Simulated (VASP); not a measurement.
Here is a VASP 6.6.1 calculation.

The input INCAR:

```
SYSTEM = LiF
ALGO = Normal
EDIFF = 1E-6
ENCUT = 750
GGA = PE
GGA_COMPAT = .False.
ISIF = 2
ISMEAR = 0
LASPH = .True.
LCHARG = .False.
LREAL = .False.
LWAVE = .False.
NBANDS = 12
NELM = 120
PREC = Accurate
SIGMA = 0.02
```

KPOINTS

```
k-points
0
Gamma
  10 10 10
  0 0 0
```

Contents of POSCAR:

```
LiF
1.0
    0.0000000000      2.0132221584      2.0132221584
    2.0132221584      0.0000000000      2.0132221584
    2.0132221584      2.0132221584      0.0000000000
Li F
1 1
Direct
    0.0000000000      0.0000000000      0.0000000000
    0.5000000000      0.5000000000      0.5000000000
```

Potentials or basis: VASP PAW PBE potentials, release 64 (Li_sv, F).

Command:

```console
$ cat potpaw_PBE.64/Li_sv/POTCAR potpaw_PBE.64/F/POTCAR > POTCAR
$ mpirun -np 1 vasp_std > vasp.out
```

What does it give for the pressure?

1.5 GPa.

What does it give for the band gap on the k mesh?

9.09 eV.

A k mesh can miss the band edges. Expect the measured gap to be larger: semilocal functionals such as PBE lack the derivative discontinuity.

Timing: the PBE single point behind this (2 atoms in its input) needed 15 s of wall time on one MPI rank of Intel Xeon Platinum 8259CL (Skylake/Cascade Lake). The host was shared, so the time is rough.
